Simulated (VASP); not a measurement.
# HfO2 (Fm-3m) in VASP: single point with r2SCAN

Aim: the single point of HfO2 with r2SCAN.

All numbers are computed with VASP 6.6.1; they aren't measurements. Logs are shortened: lines on timing, memory, paths and dates and some standing lists are left out, and cuts for length are marked.

**1. The cell of the first run**

It takes space group Fm-3m (No. 225, cubic). Conventional cell: a = 5.115 Å, b = 5.115 Å, c = 5.115 Å, α = 90.00°, β = 90.00°, γ = 90.00°. Within 2.9 Å of Hf (site symmetry m-3m) lie 8 O at 2.21 Å. Within 2.9 Å of O (site symmetry -43m) lie 4 Hf at 2.21 Å and 6 O at 2.56 Å.

**2. Single point, r2SCAN**

POSCAR reads:

```
HfO2
1.0
    3.6168510000      0.0000000000      0.0000000000
    1.8084255000      3.1322848477      0.0000000000
    1.8084255000      1.0440949492      2.9531464752
Hf O
1 2
Direct
    0.0000000000      0.0000000000      0.0000000000
    0.2500000000      0.2500000000      0.2500000000
    0.7500000000      0.7500000000      0.7500000000
```

INCAR.step1 reads:

```
SYSTEM = HfO2
  PREC = Accurate
  ENCUT = 660
  ISMEAR = 0
  SIGMA = 0.01
  LREAL = .False.
  LASPH = .True.
  NELM = 120
  NBANDS = 18
  GGA = PE
  ALGO = Normal
  EDIFF = 1E-5
  LWAVE = .True.
  LCHARG = .False.
  GGA_COMPAT = .False.
```

INCAR.step2 reads:

```
SYSTEM = HfO2
  PREC = Accurate
  ENCUT = 660
  EDIFF = 1E-6
  ISMEAR = 0
  SIGMA = 0.01
  LREAL = .False.
  LASPH = .True.
  NELM = 120
  ALGO = Normal
  ISIF = 2
  LWAVE = .False.
  LCHARG = .True.
  METAGGA = R2SCAN
  LMIXTAU = .True.
  LELF = .True.
  LVHAR = .True.
  NBANDS = 18
  ISTART = 1
  GGA_COMPAT = .False.
```

KPOINTS reads:

```
regular mesh
0
Gamma
  6 6 6
  0 0 0
```

Potentials or basis: VASP PAW PBE potentials, release 64 (Hf_pv, O).

Launch:

```console
$ cat potpaw_PBE.64/Hf_pv/POTCAR potpaw_PBE.64/O/POTCAR > POTCAR
$ cp INCAR.step1 INCAR
$ mpirun -np 1 vasp_std > vasp.out
$ cp INCAR.step2 INCAR
$ mpirun -np 1 vasp_std > vasp.out
```

OUTCAR:

```text
SYSTEM = HfO2
   PREC = Accurate
   ENCUT = 660
   EDIFF = 1E-6
   ISMEAR = 0
   LREAL = .False.
   LASPH = .True.
   NELM = 120
   ISIF = 2
   METAGGA = R2SCAN
   ISTART = 1

 ion  position               nearest neighbor table
   1  0.000  0.000  0.000-   3 2.21   2 2.21   3 2.21   2 2.21   2 2.21   3 2.21   2 2.21   3 2.21

   2  0.250  0.250  0.250-   1 2.21   1 2.21   1 2.21   1 2.21
   3  0.750  0.750  0.750-   1 2.21   1 2.21   1 2.21   1 2.21

  LATTYP: Found a face centered cubic cell.
 ALAT       =     5.1149997373

  Lattice vectors:

 A1 = (   3.6168510000,   0.0000000000,   0.0000000000)
 A2 = (   1.8084255000,   3.1322848477,   0.0000000000)
 A3 = (   1.8084255000,   1.0440949492,   2.9531464752)

Analysis of symmetry for initial positions (statically):
=====================================================================
 Subroutine PRICEL returns:
 Original cell was already a primitive cell.

 Routine SETGRP: Setting up the symmetry group for a
 face centered cubic supercell.

 Subroutine GETGRP returns: Found 48 space group operations
 (whereof 48 operations were pure point group operations)
 out of a pool of 48 trial point group operations.

The static configuration has the point symmetry O_h .

Analysis of symmetry for dynamics (positions and initial velocities):
=====================================================================
 Subroutine PRICEL returns:
 Original cell was already a primitive cell.

 Routine SETGRP: Setting up the symmetry group for a
 face centered cubic supercell.

 Subroutine GETGRP returns: Found 48 space group operations
 (whereof 48 operations were pure point group operations)
 out of a pool of 48 trial point group operations.

The dynamic configuration has the point symmetry O_h .

 Subroutine INISYM returns: Found 48 space group operations
 (whereof 48 operations are pure point group operations),
 and found     1 'primitive' translations

----------------------------------------------------------------------------------------

                                     Primitive cell

  volume of cell :      33.4562

  direct lattice vectors                    reciprocal lattice vectors
     3.616851000  0.000000000  0.000000000     0.276483604 -0.159627883 -0.112873959
     1.808425500  3.132284848  0.000000000     0.000000000  0.319255767 -0.112873959
     1.808425500  1.044094949  2.953146475     0.000000000  0.000000000  0.338621876
[... 75 lines left out ...]
   ENCUT  =  660.0 eV  48.51 Ry    6.96 a.u.   7.58  7.58  7.58*2*pi/ulx,y,z
   NELM   =    120;   NELMIN=  2; NELMDL=  0     # of ELM steps
   EDIFF  = 0.1E-05   stopping-criterion for ELM
   LREAL  =      F    real-space projection
   EDIFFG = 0.1E-04   stopping-criterion for IOM
   NSW    =      0    number of steps for IOM
   IBRION =     -1    ionic relax: 0-MD 1-quasi-New 2-CG
   NFREE  =      0    steps in history (QN), initial steepest desc. (CG)
   ISIF   =      2    stress and relaxation
   ISYM   =      2    0-nonsym 1-usesym 2-fastsym
   POTIM  = 0.5000    time-step for ionic-motion
   TEBEG  =    0.0;   TEEND  =   0.0 temperature during run
   PSTRESS=    0.0 pullay stress
   NELECT =      22.0000    total number of electrons
   NUPDOWN=      -1.0000    fix difference up-down
   EMIN   =  10.00;   EMAX   =-10.00  energy-range for DOS
   EFERMI =   0.00;   METHOD = LEGACY
   ISMEAR =     0;   SIGMA  =   0.01  broadening in eV -4-tet -1-fermi 0-gaus
   EFERMI_NEDOS =   21; number of points for ismear=-14 and -15
   IALGO  =     38    algorithm
   IMIX   =      4    mixing-type and parameters
     AMIX     =   0.40;   BMIX     =  1.00
     AMIX_MAG =   1.60;   BMIX_MAG =  1.00
  volume/ion in A,a.u.               =      11.15        75.26
  Fermi-wavevector in a.u.,A,eV,Ry     =   1.423607  2.690227 27.574340  2.026657
  Thomas-Fermi vector in A             =   2.544187
   LORBIT       =      0    0 simple, 1 ext, 2 COOP (PROOUT), +10 PAW based schemes
   METAGGA = R2SCAN    functional components
   LHFCALC =     F    Hartree Fock is set to
   AEXX    =    0.0000 exact exchange contribution
   IVDW    =     0    specifies the selected vdW correction
   LEPSILON=     F    determine dielectric tensor
   LRPA    =     F    only Hartree local field effects (RPA)
 non-spin polarized calculation
 Gauss-broadening in eV      SIGMA  =   0.01
  energy-cutoff  :      660.00
  volume of cell :       33.46
 maximum number of plane-waves:      1308
   NGX = 15   NGY = 15   NGZ = 15

 number of electron      21.9999993 magnetization

 Free energy of the ion-electron system (eV)
  ---------------------------------------------------
  ext. energy  EPLUGINS =         0.00000000
  ---------------------------------------------------
  free energy    TOTEN  =       -68.50605605 eV

  energy without entropy =      -68.50605605  energy(sigma->0) =      -68.50605605

 E-fermi :   3.7641     XC(G=0): -12.4237

 val. band max:        3.6843453770   @ k =   0.5000   0.5000   0.0000
 cond. band min:       7.9021371948   @ k =   0.5000   0.5000   0.0000
 fundamental gap:      4.2177918178
 Fermi energy:         3.7640859344

 k-point     1 :       0.0000    0.0000    0.0000
  band No.  band energies     occupation
      1     -27.1063      2.00000
      2     -27.1063      2.00000
      3     -27.1063      2.00000
      4     -15.8770      2.00000
      5     -13.0068      2.00000
      6      -1.5906      2.00000
[... 313 lines left out ...]
      5     -13.9645      2.00000
      6      -2.0917      2.00000
[... 10 lines left out ...]
     17      16.1643      0.00000
     18      17.1042      0.00000

------------------------ aborting loop because EDIFF is reached ----------------------------------------

  FORCE on cell =-STRESS in cart. coord.  units (eV):
  Direction    XX          YY          ZZ          XY          YZ          ZX
  --------------------------------------------------------------------------------------
  -------------------------------------------------------------------------------------
  Total       -2.5897178     -2.5897178     -2.5897178     -0.0000000      0.0000000      0.0000000
  in kB     -124.0184123   -124.0184123   -124.0184123     -0.0000000      0.0000000      0.0000000
  external PRESSURE =    -124.0184123 kB  Pullay stress =       0.0000000 kB

 VOLUME and BASIS-vectors are now :
 -----------------------------------------------------------------------------
  energy-cutoff  :      660.00
  volume of cell :       33.46
      direct lattice vectors                 reciprocal lattice vectors
     3.616851000  0.000000000  0.000000000     0.276483604 -0.159627883 -0.112873959
     1.808425500  3.132284848  0.000000000     0.000000000  0.319255767 -0.112873959
     1.808425500  1.044094949  2.953146475     0.000000000  0.000000000  0.338621876

 POSITION                                       TOTAL-FORCE (eV/Angst)
 -----------------------------------------------------------------------------------
      0.00000      0.00000      0.00000        -0.000000      0.000000      0.000000
      1.80843      1.04409      0.73829        -0.000000      0.000000     -0.000000
      5.42528      3.13228      2.21486         0.000000     -0.000000     -0.000000
 -----------------------------------------------------------------------------------
    total drift:                               -0.000000      0.000000     -0.000000

  FREE ENERGIE OF THE ION-ELECTRON SYSTEM (eV)
  ---------------------------------------------------
  free  energy   TOTEN  =       -68.5060560538 eV

  energy  without entropy=      -68.5060560538  energy(sigma->0) =      -68.50605605
```

Run time: 64 s. Hardware: 1 thread of Intel Xeon (Emerald Rapids), shared host; peak memory 0.17 GiB.

What came out:

* Free energy: -68.5061 eV
* Pressure: -12.4 GPa
* Band gap on the k mesh: 4.22 eV

Caveat: the cell stands under tension; the PAW data sets were made with another functional, which shifts forces and pressure a little; spin-orbit coupling is left out, which moves the levels of the heavy elements.
